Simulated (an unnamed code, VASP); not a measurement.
# One calculation of As, two programs

POSCAR

```
As
1.0
    1.7947295005      1.0361875602      5.0619263606
   -1.7947295005      1.0361875602      5.0619263606
    0.0000000000     -2.0723751204      5.0619263606
As
2
Direct
    0.7883959999      0.7883959999      0.7883959999
    0.2116040001      0.2116040001      0.2116040001
```

INCAR.step1

```
SYSTEM = As
PREC = Accurate ; ENCUT = 560
ISMEAR = 0 ; SIGMA = 0.01
LREAL = .FALSE. ; LASPH = .TRUE.
NELM = 120 ; NBANDS = 22
GGA = PE ; ALGO = Normal
EDIFF = 1E-5 ; LWAVE = .TRUE.
LCHARG = .FALSE. ; GGA_COMPAT = .FALSE.
```

INCAR.step2

```
SYSTEM = As
PREC = Accurate ; ENCUT = 560
EDIFF = 1E-6 ; ISMEAR = 0
SIGMA = 0.01 ; LREAL = .FALSE.
LASPH = .TRUE. ; NELM = 120
ALGO = Normal ; ISIF = 2
LWAVE = .FALSE. ; LCHARG = .FALSE.
METAGGA = R2SCAN ; LMIXTAU = .TRUE.
NBANDS = 22 ; ISTART = 1
GGA_COMPAT = .FALSE.
```

File KPOINTS:

```
regular mesh
0
G
  8 8 8
  0 0 0
```

Input for the unnamed code:

```yaml
crystal:
  lattice:
    - [1.79472950047, 1.03618756022, 5.06192636055]
    - [-1.79472950047, 1.03618756022, 5.06192636055]
    - [0.0, -2.07237512043, 5.06192636055]
  atoms:
    - { symbol: As, position: [0.788395999892, 0.788395999892, 0.788395999892] }
    - { symbol: As, position: [0.211604000108, 0.211604000108, 0.211604000108] }
kpoints:
  mp_grid: { grid: [8, 8, 8] }
scf:
  occupations: { method: fixed }
hamiltonian:
  xc: r2scan
  pseudopotentials: { kind: paw }
output:
  forces: true
  stress: true
  eigenvalues: true
  eigenstates:
    nscf_kmesh: { grid: [12, 12, 12] }
    de_dk: true
    e_range: [-9, 10.56599683142]
  optics:
    e_range: [0, 20]
    de: 0.2
    sigma: 0.25
    bands: { spectra_wanted_up_to: 20 }
    nscf_kmesh: { grid: [12, 12, 12] }
checkpoint:
  write: ck
  write_wavefunctions: false
```

Alike in both runs: task single point; functional r2SCAN; k mesh 8 × 8 × 8; no spin polarisation.

|  | VASP | unnamed code |
| --- | --- | --- |
| version | VASP 6.6.1 | unnamed code |
| potentials or method | VASP PAW PBE potentials, release 64 (As_d) | PAW with the unnamed code's default frozen-core files, scalar-relativistic |
| plane-wave cutoff (eV) | 560 | 500 |
| occupations | gaussian, width 0.01 eV | fixed |
| valence electrons in the cell | 30 | 30 |

The unnamed code gave:

- gap on the k mesh at the Fermi level (eV): 0.57
- pressure (GPa): 0.0
- rms of the force components (eV/Å): 0.003

Q: What did VASP give for the same quantities?

A: gap on the k mesh at the Fermi level (eV): 0.56; pressure (GPa): 0.1; rms of the force components (eV/Å): 0.020.

VASP's potentials were made for PBE, not for r2SCAN. Atom by atom the forces differ by 0.023 eV/Å (rms over components).

How long it took:

|  | unnamed code | VASP |
| --- | --- | --- |
| wall time | 105 s | not given |
| run on | 1 thread | 1 core |
| processor | Intel Xeon 6975P-C (Granite Rapids) | Intel Xeon Platinum 8259CL (Skylake/Cascade Lake) |
| launch command | `dft run input.yaml --threads 1 --pin off --max-ram 3072MiB --backend cpu --events-out ev --progress --plain --runs-dir out` | `mpirun -np 1 vasp_std > vasp.out` |

Each time is that of a single run on a shared host, so it is rough. A time includes anything else that the run computed. The unnamed code was a development build.
